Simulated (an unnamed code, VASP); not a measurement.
## One calculation of Zr, two programs

INCAR

```
ALGO = Normal
EDIFF = 1E-7
ENCUT = 520
GGA = CA
ISIF = 2
ISMEAR = -1
LASPH = True
LCHARG = False
LREAL = False
LWAVE = False
NBANDS = 12
NELM = 100
PREC = Accurate
SIGMA = 0.03
```

Contents of KPOINTS:

```
k-points
0
Gamma
  16 16 16
```

Contents of POSCAR:

```
Zr
1.0
   -1.7738000000      1.7738000000      1.8100000000
    1.7738000000     -1.7738000000      1.8100000000
    1.7738000000      1.7738000000     -1.8100000000
Zr
1
Direct
    0.0000000000      0.0000000000      0.0000000000
```

Input for the unnamed code:

```yaml
crystal:
  lattice:
    - [-1.7738, 1.7738, 1.81]
    - [1.7738, -1.7738, 1.81]
    - [1.7738, 1.7738, -1.81]
  atoms:
    - { symbol: Zr, position: [0.0, 0.0, 0.0] }
kpoints:
  mp_grid: { grid: [16, 16, 16] }
  band_path:
    path:
      - [0.0, 0.0, 0.0]
      - [0.0, 0.0, 0.5]
      - [0.25, 0.25, 0.25]
      - [0.0, 0.5, 0.0]
      - [0.0, 0.0, 0.0]
      - [0.5, 0.5, -0.5]
      - [0.4901, 0.5099, -0.4901]
      - [-0.4901, 0.4901, 0.4901]
      - [0.0, 0.0, 0.0]
    npoints: 5
scf:
  occupations: { method: fermi_dirac, width: 0.03 }
hamiltonian:
  xc: lda
  pseudopotentials: { kind: all_electron, lapw: { basis_error: 0.0005 } }
output:
  forces: true
  stress: true
  eigenvalues: true
```

Change from the starting cell: equal xx and yy strain of -2 %.

Alike in both runs: task single point; functional LDA; k mesh 16 × 16 × 16; occupations fermi-dirac, width 0.03 eV; no spin polarisation.

|  | VASP | unnamed code |
| --- | --- | --- |
| version | VASP 6.6.1 | unnamed code |
| potentials or method | VASP PAW LDA potentials, release 64 (Zr_sv), cutoff 520 eV | all-electron LAPW, scalar-relativistic |

|  | VASP | unnamed code | unnamed code less VASP |
| --- | --- | --- | --- |
| pressure (GPa) | -6.6 | -6.6 | -0.06 |
| traceless stress, the component that is largest in VASP (GPa) | 0.21 | 0.22 | +0.008 |

LDA's correlation is that of Perdew and Zunger in VASP and of Perdew and Wang (1992) in the unnamed code. The unnamed code ran all-electron here, and VASP with PAW potentials.

How long it took:

|  | unnamed code | VASP |
| --- | --- | --- |
| wall time | 27 s | not given |
| run on | 1 thread | 1 core |
| processor | Arm Neoverse V2 | Intel Xeon 8259CL |
| launch command | `dft run input.yaml --threads 1 --pin off --max-ram 3072MiB --backend cpu --events-out ev --progress --plain --runs-dir out` | `mpirun -np 1 vasp_std > vasp.out` |

Each run was timed once on a shared host, so it is rough. A time includes anything else that the run computed. The unnamed code was a development build. These times show the scale of the cost.
